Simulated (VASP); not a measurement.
Al5Cl, 6 atoms in the cell. Symmetry: P6/mmm, No. 191, hexagonal system. The conventional cell has a = 5.474 Å, b = 5.474 Å, c = 4.630 Å, α = 90.00°, β = 90.00°, γ = 120.00°. Within 3.7 Å of Al (site symmetry -6m2) lie 9 Al at 2.80 to 3.16 Å and 3 Cl at 3.16 Å. Al (site symmetry mmm) has 8 Al at 2.74 to 2.80 Å and 4 Cl at 3.58 Å within 3.6 Å. Within 4.2 Å of Cl (site symmetry 6/mmm) lie 18 Al at 3.16 to 3.58 Å. The cell was generated, and may not be a known phase.

| Quantity | Value |
| --- | --- |
| Program | VASP 6.6.1 |
| Task | relaxation of cell and atoms |
| Functional | PBE |
| Potentials or basis | VASP PAW PBE potentials, release 64 (Al, Cl) |
| Cutoff | 500 eV |
| k mesh | 12 × 12 × 8 |
| Occupations | gaussian, width 0.1 eV |
| Spin | no spin polarisation |
| Dipole correction | no |
| Further INCAR settings | ALGO = Normal; EDIFF = 1e-07; IBRION = 2; EDIFFG = -0.01; NSW = 100; ISIF = 3 |

Potentials or basis: VASP PAW PBE potentials, release 64 (Al, Cl).

Run with:

```sh
$ cat potpaw_PBE.64/Al/POTCAR potpaw_PBE.64/Cl/POTCAR > POTCAR
$ mpirun -np 1 vasp_std > vasp.out
```

Hardware: 1 thread of Oxide Virtual Turin-like Processor, on a shared host.

Question: Estimate the wall time of this run.

Answer: Run time: 3.6 min on 1 thread of Oxide Virtual Turin-like Processor, with other jobs on the host, peak memory 0.28 GiB. Counts: scf iterations 46, k points 95, ion steps 5.
